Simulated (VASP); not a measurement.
# Cs: single point with PBE

System: Cs, a slab with vacuum.

```
Cs
1.0
     5.32979    0.00000    0.00000
    -1.77660    5.02497    0.00000
     0.00000    0.00000   24.40700
Cs
5
Direct
  0.00000 0.00000 0.14340
  0.50000 0.50000 0.32170
  0.00000 0.00000 0.50000
  0.50000 0.50000 0.67830
  0.00000 0.00000 0.85660
```

- Program: VASP 6.6.1
- Task: single point
- Functional: PBE
- Potentials or basis: VASP PAW PBE potentials, release 64 (Cs_sv)
- Cutoff: 520 eV
- k mesh: 7 × 7 × 1
- Occupations: fermi-dirac, width 0.08 eV
- Spin: no spin polarisation

| Item | Value |
| --- | --- |
| Largest force | 0.039 eV/Å |
| Band gap on the k mesh | zero (an odd number of electrons rules out a gap without spin polarisation) |

Forces on the atoms (eV/Å):
```
Cs   0.000  0.000 -0.039
Cs   0.000  0.000 -0.005
Cs   0.000  0.000  0.000
Cs   0.000  0.000  0.005
Cs   0.000  0.000  0.039
```

Levels at points of the mesh, in eV from the Fermi level:
| k point | band 21 | band 22 | band 23 | band 24 | band 25 | band 26 |
| --- | --- | --- | --- | --- | --- | --- |
| (0.00, 0.00, 0.00) | -1.60 | -1.34 | -1.11 | -0.49 | -0.25 | 0.59 |

It took 8.9 min on 1 thread of Intel(R) Xeon(R) 6975P-C (Granite Rapids), with other jobs on the host, peak memory 0.74 GiB.

Caveat: spin-orbit coupling is left out, which moves the levels of the heavy elements.
